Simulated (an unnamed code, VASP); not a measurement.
# Yb3BP3: VASP beside the unnamed code

```
Yb B P
1.0
     5.38976    0.00000    0.00000
     0.00000    5.38976    0.00000
     0.00000    0.00000    5.38976
Yb B P
3 1 3
Direct
  0.50000 0.50000 0.00000
  0.00000 0.50000 0.50000
  0.50000 0.00000 0.50000
  0.50000 0.50000 0.50000
  0.50000 0.00000 0.00000
  0.00000 0.50000 0.00000
  0.00000 0.00000 0.50000
```

Alike in both runs: task single point; functional PBE; k mesh 8 × 8 × 8; occupations gaussian, width 0.1 eV; no spin polarisation.

|  | VASP | unnamed code |
| --- | --- | --- |
| version | VASP 6.6.1 | unnamed code |
| potentials or method | VASP PAW PBE potentials, release 64 (Yb, B, P) | scalar-relativistic, plane waves, PAW |
| plane-wave cutoff (eV) | 520 | 420 |
| valence electrons in the cell | 90 | 90 |

```csv
,VASP,unnamed code,unnamed code less VASP
gap on the k mesh at the Fermi level (eV),none,none,-
pressure (GPa),1.8,1.8,+0.05
```

A gap of «none» marks a metal or a gap that the smearing closes.

Spin-orbit coupling is off throughout.

Cost of the runs:

- unnamed code: 23 s of wall time on 1 thread of an Arm Neoverse V2, started by `dft run input.yaml --threads 1 --pin off --max-ram 2048MiB --backend cpu --events-out ev --progress --plain --runs-dir out`.

Each time is that of a single run on a host shared with other jobs, which can slow it. A run may also have computed things that aren't shown. The unnamed code was a development build. These times show the scale of the cost.
